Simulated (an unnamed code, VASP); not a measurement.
One calculation of Rb2ClF, two programs

```xyz
4
Lattice="2.1688 1.2522 7.2040 -2.1688 1.2522 7.2040 0.0000 -2.5043 7.2040" Properties=species:S:1:pos:R:3 pbc="T T T"
F     2.1688    1.2522    7.2040
Cl    0.0000    0.0000   10.8060
Rb    0.0000    0.0000    5.6924
Rb    0.0000    0.0000   15.9196
```

Alike in both runs: task single point; functional r2SCAN; k mesh 6 × 6 × 6; no spin polarisation.

```csv
,VASP,unnamed code
version,VASP 6.6.1,unnamed code
potentials or method,"VASP PAW PBE potentials, release 64 (F, Cl, Rb_sv)","plane waves, PAW"
plane-wave cutoff (eV),520,500
occupations,"gaussian, width 0.01 eV",fixed
valence electrons in the cell,32,32
```

The unnamed code gave:

| Quantity | Value |
| --- | --- |
| gap on the k mesh at the Fermi level (eV) | 5.37 |
| pressure (GPa) | -0.6 |
| rms of the force components (eV/Å) | 0.011 |

Question: Estimate VASP's values.

Answer: gap on the k mesh at the Fermi level (eV): 5.38; pressure (GPa): -0.6; rms of the force components (eV/Å): 0.013.

VASP's potentials were made for PBE, not for r2SCAN. Atom by atom the forces differ by 0.002 eV/Å (rms over components).

How long it took:

- unnamed code: 7 s of wall time on 2 threads of an Arm Neoverse V1, started by `dft run input.yaml --threads 2 --pin off --max-ram 2764MiB --backend cpu --events-out ev --progress --plain --runs-dir out`.

Each time is that of a single run on a host shared with other jobs, which can slow it. A time includes anything else that the run computed. The unnamed code was a development build. These times show the scale of the cost.
